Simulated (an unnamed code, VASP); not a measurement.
# One calculation of ZrAl5N6, two programs

```
CELL_PARAMETERS angstrom
2.91257 0.00000 0.00000
-1.45629 2.52236 0.00000
0.00000 0.00000 15.54963
ATOMIC_POSITIONS crystal
Zr 0.66667 0.33333 0.50000
Al 0.33333 0.66667 0.67327
Al 0.33333 0.66667 0.00000
Al 0.33333 0.66667 0.32673
Al 0.66667 0.33333 0.83659
Al 0.66667 0.33333 0.16341
N 0.00000 0.00000 0.59562
N 0.00000 0.00000 0.91843
N 0.00000 0.00000 0.24449
N 0.00000 0.00000 0.75551
N 0.00000 0.00000 0.08157
N 0.00000 0.00000 0.40438
```

Alike in both runs: functional PBE; k mesh 12 × 12 × 4; occupations gaussian, width 0.1 eV; no spin polarisation.

The unnamed code relaxed the structure, and its values are those at the end. VASP's run is a single point on that final structure, the one shown.

```csv
,VASP,unnamed code
version,VASP 6.6.1,unnamed code
potentials or method,"VASP PAW PBE potentials, release 64 (Zr_sv, Al, N)","scalar-relativistic, plane waves, PAW"
plane-wave cutoff (eV),520,420
valence electrons in the cell,57,57
```

VASP gave:

```
gap on the k mesh at the Fermi level (eV) : none
pressure (GPa)                            : -0.1
rms of the force components (eV/Å)        : 0.006
```

Q: Estimate the unnamed code's values.

A: gap on the k mesh at the Fermi level (eV): none; pressure (GPa): 0.0; rms of the force components (eV/Å): 0.001.

A gap of «none» marks a metal or a gap that the smearing closes. With one functional, cell and mesh, what is left measures potentials, basis and numerics.

How long it took:

|  | unnamed code | VASP |
| --- | --- | --- |
| wall time | 285 s | not given |
| run on | 1 thread | 1 core |
| processor | Intel Xeon at 2.5 GHz (Skylake/Cascade Lake) | Intel Xeon Platinum 8259CL (Skylake/Cascade Lake) |
| launch command | `dft run input.yaml --threads 1 --pin off --max-ram 2560MiB --backend cpu --events-out ev --progress --plain --runs-dir out` | `mpirun -np 1 vasp_std > vasp.out` |

Each time is that of a single run on a host shared with other jobs, which can slow it. The unnamed code's time covers its whole relaxation, of 6 steps. The unnamed code was a development build.
